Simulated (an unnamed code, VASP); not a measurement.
**Ir in VASP and in the unnamed code**

```
Ir
1.0
     0.00000    1.94496    1.94496
     1.94496    0.00000    1.94496
     1.94496    1.94496    0.00000
Ir
1
Direct
  0.00000 0.00000 0.00000
```

Change from the starting cell: functional lda, volume scaled by 1.04, PAW files.

Alike in both runs: task electric field gradients; functional LDA; k mesh 15 × 15 × 15; occupations fermi-dirac, width 0.05 eV; no spin polarisation.

|  | VASP | unnamed code |
| --- | --- | --- |
| version | VASP 6.6.1 | unnamed code |
| potentials or method | VASP PAW LDA potentials, release 64 (Ir) | PAW with the unnamed code's default frozen-core files, scalar-relativistic |
| plane-wave cutoff (eV) | 400 | 420 |
| valence electrons in the cell | 9 | 17 |

|  | VASP | unnamed code | unnamed code less VASP |
| --- | --- | --- | --- |
| pressure (GPa) | -19.4 | -21.4 | -2.05 |

LDA's correlation is that of Perdew and Zunger in VASP and of Perdew and Wang (1992) in the unnamed code. VASP's potentials hold 9 valence electrons a cell and the unnamed code's 17, so a difference there can come from the potentials and not from the codes.

Spin-orbit coupling is off throughout.

Cost of the runs:

- unnamed code: 1.7 s of wall time on 1 thread of an Intel Xeon Platinum 8559C (Emerald Rapids), started by `dft run input.yaml --threads 1 --pin off --max-ram 2048MiB --backend cpu --events-out ev --progress --plain --runs-dir out`.

Each run was timed once on a host shared with other jobs, which can slow it. A time includes anything else that the run computed. The unnamed code was a development build.
